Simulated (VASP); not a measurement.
# Cr (Fd-3m) in VASP: further runs

The runs below take Cr through single point, relaxation of cell and atoms, with r2SCAN.

Everything below comes from runs of VASP 6.6.1. Logs are shortened: lines on timing, memory, paths and dates and some standing lists are left out, and cuts for length are marked.

## Step 1: The cell of the first run

The structure is cubic, space group Fd-3m (No. 227). The conventional cell has a = 5.240 Å, b = 5.240 Å, c = 5.240 Å, α = 90.00°, β = 90.00°, γ = 90.00°. Cr (site symmetry -43m) has 4 Cr at 2.27 Å within 3.0 Å.

This isn't the form of Cr at room conditions, which is bcc.

## Step 2: Single point, r2SCAN (17.98 Å³/atom)

POSCAR

```
Cr
1.0
    0.0000000000      2.6198348862      2.6198348862
    2.6198348862      0.0000000000      2.6198348862
    2.6198348862      2.6198348862      0.0000000000
Cr
2
Direct
    0.1250000000      0.1250000000      0.1250000000
    0.8750000000      0.8750000000      0.8750000000
```

INCAR.step1

```
SYSTEM = Cr
PREC = Accurate
ENCUT = 550
ISMEAR = -1
SIGMA = 0.1
LREAL = .FALSE.
LASPH = .TRUE.
NELM = 120
NBANDS = 19
GGA = PE
ALGO = Normal
EDIFF = 1E-5
LWAVE = .TRUE.
LCHARG = .FALSE.
GGA_COMPAT = .FALSE.
```

INCAR.step2

```
SYSTEM = Cr
PREC = Accurate
ENCUT = 550
EDIFF = 1E-6
ISMEAR = -1
SIGMA = 0.1
LREAL = .FALSE.
LASPH = .TRUE.
NELM = 120
ALGO = Normal
ISIF = 2
LWAVE = .FALSE.
LCHARG = .TRUE.
METAGGA = R2SCAN
LMIXTAU = .TRUE.
LELF = .TRUE.
LVHAR = .TRUE.
NBANDS = 19
ISTART = 1
GGA_COMPAT = .FALSE.
```

KPOINTS

```
Automatic mesh
0
G
  12 12 12
  0 0 0
```

Potentials or basis: VASP PAW PBE potentials, release 64 (Cr_pv).

Started as:

```bash
cat potpaw_PBE.64/Cr_pv/POTCAR > POTCAR
cp INCAR.step1 INCAR
mpirun -np 1 vasp_std > vasp.out
cp INCAR.step2 INCAR
mpirun -np 1 vasp_std > vasp.out
```

OUTCAR:

```text
SYSTEM = Cr
   PREC = Accurate
   ENCUT = 550
   EDIFF = 1E-6
   ISMEAR = -1
   LREAL = .FALSE.
   LASPH = .TRUE.
   NELM = 120
   ISIF = 2
   METAGGA = R2SCAN
   ISTART = 1

 ion  position               nearest neighbor table
   1  0.125  0.125  0.125-   2 2.27   2 2.27   2 2.27   2 2.27
   2  0.875  0.875  0.875-   1 2.27   1 2.27   1 2.27   1 2.27

  LATTYP: Found a face centered cubic cell.
 ALAT       =     5.2396697724

  Lattice vectors:

 A1 = (   0.0000000000,   2.6198348862,   2.6198348862)
 A2 = (   2.6198348862,   0.0000000000,   2.6198348862)
 A3 = (   2.6198348862,   2.6198348862,   0.0000000000)

Analysis of symmetry for initial positions (statically):
=====================================================================
 Subroutine PRICEL returns:
 Original cell was already a primitive cell.

 Routine SETGRP: Setting up the symmetry group for a
 face centered cubic supercell.

 Subroutine GETGRP returns: Found 48 space group operations
 (whereof 12 operations were pure point group operations)
 out of a pool of 48 trial point group operations.

The static configuration has the point symmetry D_3d.
 The point group associated with its full space group is O_h .

Analysis of symmetry for dynamics (positions and initial velocities):
=====================================================================
 Subroutine PRICEL returns:
 Original cell was already a primitive cell.

 Routine SETGRP: Setting up the symmetry group for a
 face centered cubic supercell.

 Subroutine GETGRP returns: Found 48 space group operations
 (whereof 12 operations were pure point group operations)
 out of a pool of 48 trial point group operations.

The dynamic configuration has the point symmetry D_3d.
 The point group associated with its full space group is O_h .

 Subroutine INISYM returns: Found 48 space group operations
 (whereof 12 operations are pure point group operations),
 and found     1 'primitive' translations

----------------------------------------------------------------------------------------

                                     Primitive cell

  volume of cell :      35.9627

  direct lattice vectors                    reciprocal lattice vectors
     0.000000000  2.619834886  2.619834886    -0.190851722  0.190851722  0.190851722
     2.619834886  0.000000000  2.619834886     0.190851722 -0.190851722  0.190851722
     2.619834886  2.619834886  0.000000000     0.190851722  0.190851722 -0.190851722

  length of vectors
     3.705006027  3.705006027  3.705006027     0.330564880  0.330564880  0.330564880

  position of ions in fractional coordinates (direct lattice)
     0.125000000  0.125000000  0.125000000
     0.875000000  0.875000000  0.875000000

  ion indices of the primitive-cell ions
   primitive index   ion index
                 1           1
                 2           2

----------------------------------------------------------------------------------------

 KPOINTS: Automatic mesh

Automatic generation of k-mesh.
 Grid dimensions read from file:
 generate k-points for:   12   12   12

 Generating k-lattice:

  Cartesian coordinates                     Fractional coordinates (reciprocal lattice)
    -0.015904310  0.015904310  0.015904310     0.083333333  0.000000000  0.000000000
     0.015904310 -0.015904310  0.015904310     0.000000000  0.083333333  0.000000000
     0.015904310  0.015904310 -0.015904310     0.000000000  0.000000000  0.083333333

  Length of vectors
     0.027547073  0.027547073  0.027547073

  Shift w.r.t. Gamma in fractional coordinates (k-lattice)
     0.000000000  0.000000000  0.000000000

 Subroutine IBZKPT returns following result:
 ===========================================

 Found     72 irreducible k-points:

 Following reciprocal coordinates:
            Coordinates               Weight
  0.000000  0.000000  0.000000      1.000000
  0.083333  0.000000  0.000000      8.000000
  0.166667  0.000000  0.000000      8.000000
  0.250000  0.000000  0.000000      8.000000
  0.333333  0.000000  0.000000      8.000000
  0.416667  0.000000  0.000000      8.000000
[... 16 lines left out ...]
  0.500000  0.166667  0.000000     24.000000
 -0.416667  0.166667  0.000000     24.000000
 [... further k-points ...]
   k-points           NKPTS =     72   k-points in BZ     NKDIM =     72   number of bands    NBANDS=     19
   number of dos      NEDOS =    301   number of ions     NIONS =      2
   total plane-waves  NPLWV =  21952
   dimension x,y,z NGX =    28 NGY =   28 NGZ =   28
   dimension x,y,z NGXF=    56 NGYF=   56 NGZF=   56
   ions per type =               2
   NGX,Y,Z   is equivalent  to a cutoff of  12.56, 12.56, 12.56 a.u.
   NGXF,Y,Z  is equivalent  to a cutoff of  25.13, 25.13, 25.13 a.u.
 SYSTEM =  Cr
   PREC   = accura    normal or accurate (medium, high low for compatibility)
   ISTART =      1    job   : 0-new  1-cont  2-samecut
   ICHARG =      0    charge: 1-file 2-atom 10-const
   ISPIN  =      1    spin polarized calculation?
   LNONCOLLINEAR =      F non collinear calculations
   LSORBIT =      F    spin-orbit coupling
   LASPH  =      T    aspherical Exc in radial PAW
   ENCUT  =  550.0 eV  40.42 Ry    6.36 a.u.   7.08  7.08  7.08*2*pi/ulx,y,z
   NELM   =    120;   NELMIN=  2; NELMDL=  0     # of ELM steps
   EDIFF  = 0.1E-05   stopping-criterion for ELM
   LREAL  =      F    real-space projection
   EDIFFG = 0.1E-04   stopping-criterion for IOM
   NSW    =      0    number of steps for IOM
   IBRION =     -1    ionic relax: 0-MD 1-quasi-New 2-CG
   NFREE  =      0    steps in history (QN), initial steepest desc. (CG)
   ISIF   =      2    stress and relaxation
   ISYM   =      2    0-nonsym 1-usesym 2-fastsym
   POTIM  = 0.5000    time-step for ionic-motion
   TEBEG  =    0.0;   TEEND  =   0.0 temperature during run
   PSTRESS=    0.0 pullay stress
   NELECT =      24.0000    total number of electrons
   NUPDOWN=      -1.0000    fix difference up-down
   EMIN   =  10.00;   EMAX   =-10.00  energy-range for DOS
   EFERMI =   0.00;   METHOD = LEGACY
   ISMEAR =    -1;   SIGMA  =   0.10  broadening in eV -4-tet -1-fermi 0-gaus
   EFERMI_NEDOS =   21; number of points for ismear=-14 and -15
   IALGO  =     38    algorithm
   IMIX   =      4    mixing-type and parameters
     AMIX     =   0.40;   BMIX     =  1.00
     AMIX_MAG =   1.60;   BMIX_MAG =  1.00
  volume/ion in A,a.u.               =      17.98       121.34
  Fermi-wavevector in a.u.,A,eV,Ry     =   1.430632  2.703503 27.847159  2.046708
  Thomas-Fermi vector in A             =   2.550456
   LORBIT       =      0    0 simple, 1 ext, 2 COOP (PROOUT), +10 PAW based schemes
   METAGGA = R2SCAN    functional components
   LHFCALC =     F    Hartree Fock is set to
   AEXX    =    0.0000 exact exchange contribution
   IVDW    =     0    specifies the selected vdW correction
   LEPSILON=     F    determine dielectric tensor
   LRPA    =     F    only Hartree local field effects (RPA)
 non-spin polarized calculation
  energy-cutoff  :      550.00
  volume of cell :       35.96
 maximum number of plane-waves:      1067
   NGX = 15   NGY = 15   NGZ = 15

 number of electron      23.9999997 magnetization

 Free energy of the ion-electron system (eV)
  ---------------------------------------------------
  ext. energy  EPLUGINS =         0.00000000
  ---------------------------------------------------
  free energy    TOTEN  =       -24.87488822 eV

  energy without entropy =      -24.73300546  energy(sigma->0) =      -24.80394684

 E-fermi :   5.3594     XC(G=0): -11.7301

 val. band max:        5.3514350610   @ k =   0.5000   0.1667   0.0833
 cond. band min:       5.3602946903   @ k =   0.4167   0.1667   0.0833
 fundamental gap:      0.0088596293
 Fermi energy:         5.3593834066

 k-point     1 :       0.0000    0.0000    0.0000
  band No.  band energies     occupation
      1     -38.8196      2.00000
      2     -38.8196      2.00000
      3     -38.8196      2.00000
      4     -38.1362      2.00000
      5     -38.1362      2.00000
      6     -38.1362      2.00000
[... 11 lines left out ...]
     18       9.6786      0.00000
     19       9.7099      0.00000

 k-point     2 :       0.0833    0.0000    0.0000
  band No.  band energies     occupation
      1     -38.8254      2.00000
      2     -38.8254      2.00000
      3     -38.8192      2.00000
      4     -38.1379      2.00000
      5     -38.1304      2.00000
      6     -38.1304      2.00000
[... 11 lines left out ...]
     18       9.6783      0.00000
     19       9.7108      0.00000

 k-point     3 :       0.1667    0.0000    0.0000
  band No.  band energies     occupation
      1     -38.8407      2.00000
      2     -38.8407      2.00000
      3     -38.8181      2.00000
      4     -38.1424      2.00000
      5     -38.1150      2.00000
      6     -38.1150      2.00000
[... 11 lines left out ...]
     18       9.6772      0.00000
     19       9.7123      0.00000

 k-point     4 :       0.2500    0.0000    0.0000
  band No.  band energies     occupation
      1     -38.8605      2.00000
      2     -38.8605      2.00000
      3     -38.8171      2.00000
      4     -38.1480      2.00000
      5     -38.0949      2.00000
      6     -38.0949      2.00000
[... 11 lines left out ...]
     18       9.6734      0.00000
     19       9.7118      0.00000

 k-point     5 :       0.3333    0.0000    0.0000
  band No.  band energies     occupation
      1     -38.8794      2.00000
      2     -38.8794      2.00000
      3     -38.8165      2.00000
      4     -38.1532      2.00000
      5     -38.0759      2.00000
      6     -38.0759      2.00000
[... 11 lines left out ...]
     18       9.6545      0.00000
     19       9.7058      0.00000

 k-point     6 :       0.4167    0.0000    0.0000
  band No.  band energies     occupation
      1     -38.8927      2.00000
      2     -38.8927      2.00000
      3     -38.8164      2.00000
      4     -38.1566      2.00000
      5     -38.0625      2.00000
      6     -38.0625      2.00000
[... 11 lines left out ...]
     18       9.4637      0.00000
     19       9.6977      0.00000

 k-point     7 :       0.5000    0.0000    0.0000
  band No.  band energies     occupation
      1     -38.8974      2.00000
      2     -38.8974      2.00000
      3     -38.8164      2.00000
      4     -38.1578      2.00000
      5     -38.0577      2.00000
      6     -38.0577      2.00000
[... 11 lines left out ...]
     18       9.1107      0.00000
     19       9.7038      0.00000

 k-point     8 :       0.0833    0.0833    0.0000
  band No.  band energies     occupation
      1     -38.8323      2.00000
      2     -38.8323      2.00000
      3     -38.8085      2.00000
      4     -38.1488      2.00000
      5     -38.1235      2.00000
      6     -38.1235      2.00000
[... 256 lines left out ...]
 k-point    20 :       0.2500    0.1667    0.0000
  band No.  band energies     occupation
      1     -38.8862      2.00000
      2     -38.8850      2.00000
      3     -38.7561      2.00000
      4     -38.2081      2.00000
      5     -38.0708      2.00000
      6     -38.0702      2.00000
[... 11 lines left out ...]
     18       9.6751      0.00000
     19       9.7151      0.00000

 k-point    21 :       0.3333    0.1667    0.0000
  band No.  band energies     occupation
      1     -38.9107      2.00000
      2     -38.9033      2.00000
      3     -38.7386      2.00000
      4     -38.2279      2.00000
      5     -38.0523      2.00000
      6     -38.0475      2.00000
[... 11 lines left out ...]
     18       9.6692      0.00000
     19       9.7133      0.00000

 k-point    22 :       0.4167    0.1667    0.0000
  band No.  band energies     occupation
      1     -38.9343      2.00000
      2     -38.9154      2.00000
      3     -38.7247      2.00000
      4     -38.2432      2.00000
      5     -38.0401      2.00000
      6     -38.0262      2.00000
[... 11 lines left out ...]
     18       9.6322      0.00000
     19       9.7044      0.00000

 k-point    23 :       0.5000    0.1667    0.0000
  band No.  band energies     occupation
      1     -38.9515      2.00000
      2     -38.9185      2.00000
      3     -38.7179      2.00000
      4     -38.2506      2.00000
      5     -38.0368      2.00000
      6     -38.0108      2.00000
[... 11 lines left out ...]
     18       9.2455      0.00000
     19       9.6945      0.00000

 k-point    24 :      -0.4167    0.1667    0.0000
  band No.  band energies     occupation
      1     -38.9579      2.00000
      2     -38.9121      2.00000
      3     -38.7213      2.00000
      4     -38.2469      2.00000
      5     -38.0431      2.00000
      6     -38.0050      2.00000
[... 11 lines left out ...]
     18       9.1338      0.00000
     19       9.6928      0.00000

 [... further k-points ...]
[... 5 lines left out ...]
  --------------------------------------------------------------------------------------
  -------------------------------------------------------------------------------------
  Total       -1.9897603     -1.9897603     -1.9897603     -0.0000000      0.0000000     -0.0000000
  in kB      -88.6460911    -88.6460911    -88.6460911     -0.0000000      0.0000000     -0.0000000
  external PRESSURE =     -88.6460911 kB  Pullay stress =       0.0000000 kB

 VOLUME and BASIS-vectors are now :
 -----------------------------------------------------------------------------
  energy-cutoff  :      550.00
  volume of cell :       35.96
      direct lattice vectors                 reciprocal lattice vectors
     0.000000000  2.619834886  2.619834886    -0.190851722  0.190851722  0.190851722
     2.619834886  0.000000000  2.619834886     0.190851722 -0.190851722  0.190851722
     2.619834886  2.619834886  0.000000000     0.190851722  0.190851722 -0.190851722

 POSITION                                       TOTAL-FORCE (eV/Angst)
 -----------------------------------------------------------------------------------
      0.65496      0.65496      0.65496         0.000000      0.000000      0.000000
      4.58471      4.58471      4.58471        -0.000000     -0.000000     -0.000000
 -----------------------------------------------------------------------------------
    total drift:                                0.000000      0.000000     -0.000000

  FREE ENERGIE OF THE ION-ELECTRON SYSTEM (eV)
  ---------------------------------------------------
  free  energy   TOTEN  =       -24.8748882235 eV

  energy  without entropy=      -24.7330054623  energy(sigma->0) =      -24.80394684
```

It took 2.8 min on 1 thread of Intel Xeon Platinum 8375C at 2.90GHz (Ice Lake), shared host; peak memory 0.19 GiB.

What came out:

```yaml
Free_energy: -24.8749 eV
Pressure: -8.9 GPa
Band_gap_on_the_k_mesh: zero (bands 12 and 13 overlap by 0.63 eV)
```

Levels at points of the mesh, in eV from the Fermi level:
| k point | band 10 | band 11 | band 12 | band 13 | band 14 | band 15 |
| --- | --- | --- | --- | --- | --- | --- |
| (0.00, 0.00, 0.00) | -1.05 | -1.05 | -1.05 | 1.11 | 1.11 | 1.11 |
| (0.50, 0.00, 0.00) | -1.12 | -1.01 | -1.01 | -0.22 | 1.90 | 1.90 |
| (0.50, 0.50, 0.00) | -0.92 | -0.33 | -0.33 | 0.97 | 0.97 | 2.88 |

Caveat: the cell stands under tension; the PAW data sets were made with another functional, which shifts forces and pressure a little; the run has no spin polarisation.

(Continued in part 2 of 3.)

The gap in the log of VASP goes by the Fermi energy; the results here count the filled bands.